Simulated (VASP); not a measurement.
**YCu2S2: single point with PBE**

Crystal: YCu2S2.

```
Y Cu S
1.0
     3.92740    0.00000    0.00000
    -1.96370    3.40123    0.00000
     0.00000    0.00000    6.41411
Y Cu S
1 2 2
Direct
  0.00000 0.00000 0.00000
  0.66667 0.33333 0.65836
  0.33333 0.66667 0.34164
  0.66667 0.33333 0.26739
  0.33333 0.66667 0.73261
```

```json
{
  "Program": "VASP 6.6.1",
  "Task": "single point",
  "Functional": "PBE",
  "Potentials or basis": "VASP PAW PBE potentials, release 64 (Y_sv, Cu, S)",
  "Cutoff": "600 eV",
  "k mesh": "6 × 6 × 2",
  "Occupations": "gaussian, width 0.1 eV",
  "Spin": "collinear spin",
  "Starting moments": "[0.0, 1.0, 1.0, 0.0, 0.0] μB",
  "Dipole correction": "no",
  "Further INCAR settings": "ALGO = Normal; EDIFF = 1e-06; NBANDS = 34"
}
```

| Property | Result |
| --- | --- |
| Pressure | 0.3 GPa |
| Largest force | 0.092 eV/Å |
| Net moment | 0.00 μB per cell |
| Valence electrons inside the program's atomic spheres | Y 9.55; Cu 9.99; S 3.71 |

Forces on the atoms (eV/Å):
```
Y    0.000  0.000  0.000
Cu   0.000  0.000  0.092
Cu   0.000  0.000 -0.092
S    0.000  0.000 -0.025
S    0.000  0.000  0.025
```

Stress tensor (GPa, compression positive):
```
0.13 0.00 0.00
0.00 0.13 0.00
0.00 0.00 0.68
```

Levels at points of the mesh, in eV from the Fermi level:
Spin up:
```csv
k point,band 20,band 21,band 22,band 23,band 24,band 25,band 26,band 27
"(0.00, 0.00, 0.00)",-1.83,-1.43,-1.43,-0.42,0.24,0.38,0.73,0.73
"(0.50, 0.00, 0.00)",-3.31,-3.11,-2.65,-0.37,1.95,2.39,2.89,2.93
"(0.00, 0.00, 0.50)",-2.12,-1.77,-1.77,-0.37,0.73,0.78,0.78,1.70
"(0.50, 0.00, 0.50)",-3.28,-2.41,-2.14,-0.76,1.23,1.60,2.56,2.69
```
Spin down:
```tsv
k point	band 20	band 21	band 22	band 23	band 24	band 25	band 26	band 27
(0.00, 0.00, 0.00)	-1.83	-1.43	-1.43	-0.42	0.24	0.38	0.73	0.73
(0.50, 0.00, 0.00)	-3.31	-3.11	-2.65	-0.37	1.95	2.39	2.89	2.93
(0.00, 0.00, 0.50)	-2.12	-1.77	-1.77	-0.37	0.73	0.78	0.78	1.70
(0.50, 0.00, 0.50)	-3.28	-2.41	-2.14	-0.76	1.22	1.60	2.56	2.69
```

Wall time 4.4 min on 1 thread of Intel Xeon 8259CL (shared host), peak memory 0.32 GiB.

Caveat: the k points lie up to 0.49 Å⁻¹ apart. With open d or f shells a metallic result of PBE can be an artefact of self-interaction; +U or a hybrid may open a gap.
